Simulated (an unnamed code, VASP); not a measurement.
Cu: VASP beside the unnamed code

File INCAR:

```
SYSTEM = Cu
PREC = Accurate
ENCUT = 520
EDIFF = 1E-6
ISMEAR = 0
SIGMA = 0.3
LREAL = .FALSE.
LASPH = .TRUE.
NELM = 80
ALGO = Normal
ISIF = 2
LWAVE = .FALSE.
LCHARG = .TRUE.
LELF = .TRUE.
LVHAR = .TRUE.
NBANDS = 18
```

File KPOINTS:

```
Automatic mesh
0
G
  12 12 11
  0 0 0
```

Contents of POSCAR:

```
Cu
1.0
    1.2184640000     -3.9763780000      0.0000000000
    1.2184640000      3.9763780000      0.0000000000
    0.0000000000      0.0000000000      2.4754960000
Cu
2
Direct
    0.1338670000      0.8661330000      0.2500000000
    0.8661330000      0.1338670000      0.7500000000
```

Input for the unnamed code:

```yaml
crystal:
  lattice:
    - [1.218464, -3.976378, 0.0]
    - [1.218464, 3.976378, 0.0]
    - [0.0, 0.0, 2.475496]
  atoms:
    - { symbol: Cu, position: [0.133867, 0.866133, 0.25] }
    - { symbol: Cu, position: [0.866133, 0.133867, 0.75] }
kpoints:
  mp_grid:
    grid: [12, 12, 11]
hamiltonian:
  xc: lda
scf:
  occupations:
    method: gaussian
    width: 0.3
output:
  forces: true
  stress: true
```

Alike in both runs: task single point; functional LDA; k mesh 12 × 12 × 11; occupations gaussian, width 0.3 eV; no spin polarisation.

|  | VASP | unnamed code |
| --- | --- | --- |
| version | VASP 6.6.1 | unnamed code |
| potentials or method | VASP PAW LDA potentials, release 64 (Cu), cutoff 520 eV | plane waves, PAW |
| valence electrons in the cell | 22 | 38 |

|  | VASP | unnamed code | unnamed code less VASP |
| --- | --- | --- | --- |
| pressure (GPa) | -6.5 | -7.5 | -1.01 |
| traceless stress, the component that is largest in VASP (GPa) | -0.49 | -0.54 | -0.049 |
| rms of the force components (eV/Å) | 0.023 | 0.026 | +0.0029 |

LDA's correlation is that of Perdew and Zunger in VASP and of Perdew and Wang (1992) in the unnamed code. Atom by atom the forces differ by 0.003 eV/Å (rms over components). VASP's potentials hold 22 valence electrons a cell and the unnamed code's 38, so a difference there can come from the potentials and not from the codes.
